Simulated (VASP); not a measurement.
Set up this calculation in VASP 6.6.1, as the native input.

```
Task                   : relaxation of cell and atoms
Functional             : PBE
Potentials or basis    : VASP PAW PBE potentials, release 64 (Ca_sv, Hf_pv, O)
Cutoff                 : 600 eV
k mesh                 : 12 × 12 × 8
Occupations            : gaussian, width 0.1 eV
Spin                   : no spin polarisation
Dipole correction      : no
Further INCAR settings : ALGO = Normal; EDIFF = 1e-06; IBRION = 2; EDIFFG = -0.01; NSW = 100; ISIF = 3
```

The structure of CaHfO lies in POSCAR:

```
CaHfO
1.0
    3.6018915604      0.0000000000      0.0000000000
   -1.8009457802      3.1193295930      0.0000000000
    0.0000000000      0.0000000000      6.2246334168
Ca Hf O
1 1 1
Direct
    0.0000000000      0.0000000000      0.5000000000
    0.6666666667      0.3333333333      0.0000000000
    0.3333333333      0.6666666667      0.5000000000
```

The cell was generated, and may not be a known phase.

One way to write it, as run:

INCAR

```
SYSTEM = CaHfO
PREC = Accurate
ENCUT = 600
EDIFF = 1E-6
ISMEAR = 0
SIGMA = 0.1
LREAL = .False.
LASPH = .True.
NELM = 60
ALGO = Normal
ISIF = 3
LWAVE = .False.
LCHARG = .False.
GGA = PE
IBRION = 2
NSW = 100
EDIFFG = -0.01
```

KPOINTS

```
regular mesh
0
Gamma
  12 12 8
  0 0 0
```

Potentials or basis: VASP PAW PBE potentials, release 64 (Ca_sv, Hf_pv, O).

Launch:

```bash
$ cat potpaw_PBE.64/Ca_sv/POTCAR potpaw_PBE.64/Hf_pv/POTCAR potpaw_PBE.64/O/POTCAR > POTCAR
$ mpirun -np 1 vasp_std > vasp.out
```

Results of the run:

```json
{
 "Relaxed volume": "23.75 Å³/atom",
 "Relaxed cell": "a = 3.600 Å, b = 3.600 Å, c = 6.349 Å, α = 90.00°, β = 90.00°, γ = 120.00°",
 "Space group after relaxing (to 0.1 Å)": "P-6m2 (No. 187)",
 "Energy gained by relaxing": "0.8 meV/atom",
 "Ionic steps": "6",
 "Pressure after relaxing": "0.0 GPa",
 "Band gap on the k mesh": "zero (bands 13 and 14 overlap by 0.35 eV)"
}
```

Caveat: spin-orbit coupling is left out, which moves the levels of the heavy elements.

Run time: 3.6 min on 1 thread of Intel(R) Xeon(R) 6975P-C (Granite Rapids) (shared host), peak memory 0.34 GiB.
